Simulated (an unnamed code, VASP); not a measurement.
Two plane-wave programs on Ba3Sn

```
Ba Sn
1.0
     5.58447    0.00000    0.00000
     0.00000    5.58447    0.00000
     0.00000    0.00000    5.58447
Ba Sn
3 1
Direct
  0.00000 0.50000 0.50000
  0.50000 0.00000 0.50000
  0.50000 0.50000 0.00000
  0.00000 0.00000 0.00000
```

Alike in both runs: functional PBE; k mesh 8 × 8 × 8; occupations gaussian, width 0.1 eV; no spin polarisation.

The unnamed code relaxed the structure, and its values are those at the end. VASP's run is a single point on that final structure, the one shown.

```csv
,VASP,unnamed code
version,VASP 6.6.1,unnamed code
potentials or method,"VASP PAW PBE potentials, release 64 (Ba_sv, Sn_d)","scalar-relativistic, plane waves, PAW"
plane-wave cutoff (eV),520,420
valence electrons in the cell,44,44
```

|  | VASP | unnamed code | unnamed code less VASP |
| --- | --- | --- | --- |
| gap on the k mesh at the Fermi level (eV) | none | none | - |
| pressure (GPa) | 0.3 | 0.0 | -0.26 |

A gap of «none» marks a metal or a gap that the smearing closes.

Spin-orbit coupling is off throughout.

Cost of the runs:

- unnamed code: 42 s of wall time on 1 thread of an Arm Neoverse V2, started by `dft run input.yaml --threads 1 --pin off --max-ram 2560MiB --backend cpu --events-out ev --progress --plain --runs-dir out`.

Each run was timed once on a shared host, so it is rough. The unnamed code's time covers its whole relaxation, of 3 steps. The unnamed code was a development build. These times show the scale of the cost.
